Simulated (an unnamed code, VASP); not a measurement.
# MnSb in VASP and in the unnamed code

```
Sb Mn
1.0
     4.14000    0.00000    0.00000
    -2.07000    3.58535    0.00000
     0.00000    0.00000    5.79000
Sb Mn
2 2
Direct
  0.33333 0.66667 0.25000
  0.66667 0.33333 0.75000
  0.00000 0.00000 0.00000
  0.00000 0.00000 0.50000
```

Alike in both runs: task single point; functional r2SCAN; k mesh 8 × 8 × 5; occupations fermi-dirac, width 0.05 eV; collinear spin.

|  | VASP | unnamed code |
| --- | --- | --- |
| version | VASP 6.6.1 | unnamed code |
| potentials or method | VASP PAW PBE potentials, release 64 (Sb, Mn_pv) | PAW, plane waves, scalar-relativistic |
| plane-wave cutoff (eV) | 520 | 500 |
| valence electrons in the cell | 36 | 60 |

|  | VASP | unnamed code | unnamed code less VASP |
| --- | --- | --- | --- |
| pressure (GPa) | 0.2 | 0.1 | -0.08 |
| traceless stress, the component that is largest in VASP (GPa) | -0.12 | -0.07 | +0.044 |
| net moment per atom (μB) | 1.84 | 1.84 | +0.001 |
| size of the moment on the site where the two differ most (μB) | 3.82 | 3.85 | +0.037 |

VASP's potentials were made for PBE, not for r2SCAN. Site moments also hang on the region over which each program counts them. VASP's potentials hold 36 valence electrons a cell and the unnamed code's 60, so a difference there can come from the potentials and not from the codes. The unnamed code's warnings: stability check not made.

Neither program's run includes spin-orbit coupling.

Cost of the runs:

|  | VASP | unnamed code |
| --- | --- | --- |
| wall time | not given | 33 s |
| run on | 1 core | 2 threads |
| processor | Intel Xeon 8259CL | Intel Xeon at 2.7 GHz |
| launch command | `mpirun -np 1 vasp_std > vasp.out` | `dft run input.yaml --threads 2 --pin off --max-ram 5120MiB --backend cpu --events-out ev --progress --plain --runs-dir out` |

Each time is that of a single run on a host shared with other jobs, which can slow it. A time includes anything else that the run computed. The unnamed code was a development build. These times show the scale of the cost.
